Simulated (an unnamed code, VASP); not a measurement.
# Two plane-wave programs on SnGeH

```
Ge Sn H
1.0
     4.33841    0.00000    0.00000
    -2.16920    3.75717    0.00000
     0.00000    0.00000   18.17709
Ge Sn H
1 1 1
Direct
  0.33333 0.66667 0.26281
  0.66667 0.33333 0.22006
  0.44444 0.11111 0.44986
```

Alike in both runs: task single point; functional PBE; dispersion D3(BJ); k mesh 6 × 6 × 1; occupations gaussian, width 0.05 eV; collinear spin.

|  | VASP | unnamed code |
| --- | --- | --- |
| version | VASP 6.6.1 | unnamed code |
| potentials or method | VASP PAW PBE potentials, release 64 (Ge_d, Sn_d, H) | scalar-relativistic, plane waves, PAW |
| plane-wave cutoff (eV) | 410 | 420 |
| valence electrons in the cell | 29 | 29 |

VASP gave:

| Quantity | Value |
| --- | --- |
| gap on the k mesh at the Fermi level (eV) | 0.18 |
| least direct gap on the mesh (eV) | 0.18 |
| rms of the force components (eV/Å) | 0.017 |
| net moment per atom (μB) | 0.33 |
| size of the moment on the site where the two differ most (μB) | 0.38 |

What did the unnamed code give for the same quantities?

gap on the k mesh at the Fermi level (eV): 0.18; least direct gap on the mesh (eV): 0.18; rms of the force components (eV/Å): 0.016; net moment per atom (μB): 0.33; size of the moment on the site where the two differ most (μB): 0.94.

Site moments also hang on the region over which each program counts them. Atom by atom the forces differ by 0.001 eV/Å (rms over components). The unnamed code's warnings: stability check not made.

Run times:

- unnamed code: 38 s of wall time on 1 thread of an Arm Neoverse V1, started by `dft run input.yaml --threads 1 --pin off --max-ram 3072MiB --backend cpu --events-out ev --progress --plain --runs-dir out`.

Each run was timed once on a host shared with other jobs, which can slow it. A run may also have computed things that aren't shown. The unnamed code was a development build.
